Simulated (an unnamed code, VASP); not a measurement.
## Cu5Ru7Au8 in VASP and in the unnamed code

```
CELL_PARAMETERS angstrom
-5.85425 3.90038 1.96511
5.89063 3.97252 -2.00123
-1.95732 -3.91893 -5.87533
ATOMIC_POSITIONS crystal
Cu 0.60907 0.21314 0.80941
Cu 0.64510 0.53717 0.69536
Cu 0.50825 0.50099 0.99316
Cu 0.89679 0.30853 0.19581
Cu 0.93372 0.63633 0.09008
Ru 0.18801 0.05818 0.71309
Ru 0.22272 0.74709 0.47526
Ru 0.30173 0.08139 0.40978
Ru 0.37837 0.47305 0.30011
Ru 0.38026 0.79629 0.21330
Ru 0.79750 0.57880 0.38379
Ru 0.45365 0.17893 0.10341
Au 0.06010 0.35749 0.90686
Au 0.08843 0.70231 0.80165
Au 0.54213 0.85895 0.90243
Au 0.21246 0.39567 0.58539
Au 0.71006 0.89509 0.61092
Au 0.01296 0.01483 0.02398
Au 0.74174 0.24280 0.49396
Au 0.84118 0.92920 0.29713
```

Alike in both runs: functional PBE; k mesh 4 × 4 × 4; occupations gaussian, width 0.1 eV; no spin polarisation.

The unnamed code relaxed the structure, and its values are those at the end. VASP's run is a single point on that final structure, the one shown.

|  | VASP | unnamed code |
| --- | --- | --- |
| version | VASP 6.6.1 | unnamed code |
| potentials or method | VASP PAW PBE potentials, release 64 (Cu, Ru_pv, Au) | scalar-relativistic, plane waves, PAW |
| plane-wave cutoff (eV) | 520 | 420 |
| valence electrons in the cell | 241 | 359 |

|  | VASP | unnamed code | unnamed code less VASP |
| --- | --- | --- | --- |
| gap on the k mesh at the Fermi level (eV) | none | none | - |
| pressure (GPa) | 0.1 | 0.2 | +0.09 |
| rms of the force components (eV/Å) | 0.015 | 0.012 | -0.0029 |

A gap of «none» marks a metal or a gap that the smearing closes. VASP's potentials hold 241 valence electrons a cell and the unnamed code's 359, so a difference there can come from the potentials and not from the codes.

Neither program's run includes spin-orbit coupling.

How long it took:

- unnamed code: 193 s of wall time on 4 threads of an AMD EPYC 9R45 (Zen 5), started by `dft run input.yaml --threads 4 --pin off --max-ram 9216MiB --backend cpu --events-out ev --progress --plain --runs-dir out`.

Each run was timed once on a host shared with other jobs, which can slow it. The unnamed code's time covers its whole relaxation, of 4 steps. The unnamed code was a development build. These times show the scale of the cost.
